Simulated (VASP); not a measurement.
Runs of VASP 6.6.1 on CrN. The structure is cubic, space group Pm-3m (No. 221). The conventional cell has a = 2.606 Å, b = 2.606 Å, c = 2.606 Å, α = 90.00°, β = 90.00°, γ = 90.00°. Cr (site symmetry m-3m) has 8 N at 2.26 Å and 6 Cr at 2.61 Å within 3.0 Å. Within 3.0 Å of N (site symmetry m-3m) lie 8 Cr at 2.26 Å and 6 N at 2.61 Å. 

| level | spin | U | fixed moment (μB) | k mesh | gap on the mesh (eV) | pressure (GPa) | moment (μB) |
| --- | --- | --- | --- | --- | --- | --- | --- |
| PBE+U | collinear, ferromagnetic start | Cr d U = 2.0 eV | - | 10 × 10 × 10 | none | (c) | 1.57 |
| PBE | collinear, ferromagnetic start | - | 1.5 | 9 × 9 × 9 | - | -22.3 | 1.50 |
| PBE | collinear, zero start | - | 0.0 | 9 × 9 × 9 | - | -32.5 | 0.00 |
| PBE | collinear, ferromagnetic start | - | 3.0 | 9 × 9 × 9 | - | 9.6 | 3.00 |
| PBE | collinear, ferromagnetic start | - | 6.0 | 9 × 9 × 9 | - | 91.3 | 6.00 |
| PBE | collinear, ferromagnetic start | - | - | 10 × 10 × 10 | none | (a) | (b) |
| PBE | collinear, ferromagnetic start | - | 3.8 | 9 × 9 × 9 | - | 25.3 | 3.80 |
| PBE | off | - | - | 10 × 10 × 10 | none | -32.5 | - |

Alike in all rows: task single point; potentials or basis VASP PAW PBE potentials, release 64 (Cr_pv, N); cell as given; cutoff (eV) 600; smearing fermi-dirac 0.05 eV.

Question: Fill in the values left out.

Answer: (a) -27.1; (b) 1.09; (c) -15.9.

Caveats: a cell with one magnetic atom can't hold antiferromagnetic order, which such compounds often take (at least some runs); the cell stands under tension (at least some runs); the total moment is fixed, so each spin has its own Fermi level and the state may be an excited one (at least some runs); the cell stands under pressure (at least some runs); the total moment is fixed, so each spin has its own Fermi level (at least some runs); an odd number of electrons without spin polarisation forces a metal (at least some runs); a magnetic or distorted state may lie lower (at least some runs).

A gap of «none» marks levels without a gap at the run's occupations.

Wall times with 2 atoms in the input: PBE single point (7 runs), 11 to 32 s each; PBE+U single point, 52 s. They ran on one MPI rank of Intel Xeon (Emerald Rapids) or Intel Xeon 8481C. Launch command: `mpirun -np 1 vasp_std > vasp.out`. The times give a sense of scale, and aren't a controlled comparison. The hosts were shared with other jobs.
